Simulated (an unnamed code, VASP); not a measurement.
# One calculation of GaAs, two programs

File POSCAR:

```
GaAs
1.0
    0.0000000000      2.8330831925      2.9073099721
    2.8330831925      0.0000000000      2.9073099721
    2.8330831925      2.8330831925      0.0000000000
Ga As
1 1
Direct
    0.0000000000      0.0000000000      0.0000000000
    0.2500000000      0.2500000000      0.2500000000
```

The input INCAR.step1:

```
ALGO     = Normal         # electronic algorithm
EDIFF    = 1E-5           # SCF threshold, eV
ENCUT    = 520            # plane-wave cutoff, eV
GGA      = PE             # functional
ISIF     = 2              # what is computed and relaxed
ISMEAR   = 0              # smearing method
KPAR     = 4            
LASPH    = T              # aspherical terms in the spheres
LCHARG   = F              # write CHGCAR
LREAL    = F              # projectors in reciprocal space
LWAVE    = T              # write WAVECAR
NBANDS   = 16             # bands
NELM     = 60             # most SCF steps
PREC     = Accurate       # precision mode
SIGMA    = 0.01           # smearing width, eV
```

INCAR.step2

```
ALGO     = Normal         # electronic algorithm
EDIFF    = 1E-6           # SCF threshold, eV
ENCUT    = 520            # plane-wave cutoff, eV
GGA      = PE             # functional
HFSCREEN = 0.2079         # screening, 1/A
ISIF     = 2              # what is computed and relaxed
ISMEAR   = 0              # smearing method
ISTART   = 1            
KPAR     = 4            
LASPH    = T              # aspherical terms in the spheres
LCHARG   = F              # write CHGCAR
LHFCALC  = T              # exact exchange
LREAL    = F              # projectors in reciprocal space
LWAVE    = F              # write WAVECAR
NBANDS   = 16             # bands
NELM     = 60             # most SCF steps
PREC     = Accurate       # precision mode
PRECFOCK = Normal       
SIGMA    = 0.01           # smearing width, eV
```

Contents of KPOINTS:

```
k-points
0
Gamma
  6 6 6
```

Input for the unnamed code:

```yaml
crystal:
  lattice:
    - [0.0, 2.8330831925, 2.9073099721]
    - [2.8330831925, 0.0, 2.9073099721]
    - [2.8330831925, 2.8330831925, 0.0]
  atoms:
    - { symbol: Ga, position: [0.0, 0.0, 0.0] }
    - { symbol: As, position: [0.25, 0.25, 0.25] }
kpoints:
  mp_grid: { grid: [6, 6, 6] }
  band_path:
    path:
      - [0.0, 0.0, 0.0]
      - [-0.5, -0.5, 0.0]
      - [-0.375, -0.375, 0.25]
      - [-0.375, 0.0, 0.375]
      - [0.0, 0.0, 0.5]
      - [-0.5, -0.25, 0.25]
    npoints: 1
hamiltonian:
  xc: hse06
scf:
  occupations: { method: fixed }
  n_extra_bands: 4
output:
  forces: true
  stress: true
  eigenvalues: true
```

Change from the starting cell: uniaxial_z strain +2.6%.

Alike in both runs: task single point; functional HSE06; k mesh 6 × 6 × 6; no spin polarisation.

```csv
,VASP,unnamed code
version,VASP 6.6.1,unnamed code
potentials or method,"VASP PAW PBE potentials, release 64 (Ga_d, As)","plane waves, PAW"
plane-wave cutoff (eV),520,420
occupations,"gaussian, width 0.01 eV",fixed
valence electrons in the cell,18,28
```

The unnamed code gave:

* gap on the k mesh at the Fermi level (eV): 1.09
* pressure (GPa): -1.2
* traceless stress, the component that is largest in VASP (GPa): -1.22

Task: Which values does VASP return?

Result: gap on the k mesh at the Fermi level (eV): 1.08; pressure (GPa): -1.3; traceless stress, the component that is largest in VASP (GPa): -1.22.

VASP's potentials hold 18 valence electrons a cell and the unnamed code's 28, so a difference there can come from the potentials and not from the codes. The unnamed code's warnings: stress exchange threshold loose, stress scf threshold loose.

Cost of the runs:

- unnamed code: 34 s of wall time on 4 threads of an AMD EPYC 9R14 (Zen 4), started by `dft run input.yaml --threads 4 --pin off --max-ram 5529MiB --backend cpu --events-out ev --progress --plain --runs-dir out`.

Each run was timed once on a shared host, so it is rough. A run may also have computed things that aren't shown. The unnamed code was a development build.
